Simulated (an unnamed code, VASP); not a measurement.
CdS: VASP beside the unnamed code

The input INCAR:

```
SYSTEM = CdS
  ALGO = Normal
  EDIFF = 1E-7
  ENCUT = 520
  GGA = PS
  ISIF = 2
  ISMEAR = 0
  LASPH = .TRUE.
  LCHARG = .TRUE.
  LELF = .TRUE.
  LREAL = .FALSE.
  LVHAR = .TRUE.
  LWAVE = .FALSE.
  NBANDS = 16
  NELM = 100
  PREC = Accurate
  SIGMA = 0.02
```

Contents of KPOINTS:

```
k-points
0
G
  9 9 8
  0 0 0
```

The input POSCAR:

```
CdS
1.0
    3.9832742416      0.0000000002      0.0000541454
   -1.9916371206      3.4496166835     -0.0000541454
    1.9916846952     -1.1498996949      3.4663298087
Cd S
1 1
Direct
   -0.0047638038      0.0047638038      0.0142882838
    0.7547638038      0.2452361962      0.7357117162
```

Input for the unnamed code:

```yaml
crystal:
  lattice:
    - [3.9832742416, 2.0e-10, 5.41454e-05]
    - [-1.9916371206, 3.4496166835, -5.41454e-05]
    - [1.9916846952, -1.1498996949, 3.4663298087]
  atoms:
    - { symbol: Cd, position: [-0.0047638038, 0.0047638038, 0.0142882838] }
    - { symbol: S, position: [0.7547638038, 0.2452361962, 0.7357117162] }
basis:
  ecutwfc: 420
kpoints:
  mp_grid: { grid: [9, 9, 8] }
  band_path: { path: [VBM, CBM], npoints: 2 }
hamiltonian:
  xc: pbesol
scf:
  occupations: { method: gaussian, width: 0.02 }
output:
  forces: true
  stress: true
  eigenvalues: true
  write_density: true
  write_potential: true
  elf: true
  volumetric_format: npy
```

Change from the starting cell: band edges of the strained film's bulk.

Alike in both runs: task single point; functional PBEsol; k mesh 9 × 9 × 8; occupations gaussian, width 0.02 eV; no spin polarisation.

|  | VASP | unnamed code |
| --- | --- | --- |
| version | VASP 6.6.1 | unnamed code |
| potentials or method | VASP PAW PBE potentials, release 64 (Cd, S) | scalar-relativistic, plane waves, PAW |
| plane-wave cutoff (eV) | 520 | 420 |
| valence electrons in the cell | 18 | 26 |

The unnamed code gave:

- gap on the k mesh at the Fermi level (eV): 0.93
- least direct gap on the mesh (eV): 0.93
- pressure (GPa): 2.2
- traceless stress, the component that is largest in VASP (GPa): -2.28
- rms of the force components (eV/Å): 0.003

Task: Estimate VASP's values.

Result: gap on the k mesh at the Fermi level (eV): 0.94; least direct gap on the mesh (eV): 0.94; pressure (GPa): 2.7; traceless stress, the component that is largest in VASP (GPa): -2.27; rms of the force components (eV/Å): 0.007.

VASP's potentials were made for PBE, not for PBEsol. Atom by atom the forces differ by 0.004 eV/Å (rms over components). The functional is the same, so the differences come from potentials, cutoffs and numerics. VASP's potentials hold 18 valence electrons a cell and the unnamed code's 26, so a difference there can come from the potentials and not from the codes. The unnamed code's warnings: near symmetry operations not taken.

How long it took:

- unnamed code: 5.2 s of wall time on 2 threads of an Intel Xeon 6975P-C (Granite Rapids), started by `dft run input.yaml --threads 2 --pin off --max-ram 5120MiB --backend cpu --events-out ev --progress --plain --runs-dir out`.

Each run was timed once on a host shared with other jobs, which can slow it. A run may also have computed things that aren't shown. The unnamed code was a development build.
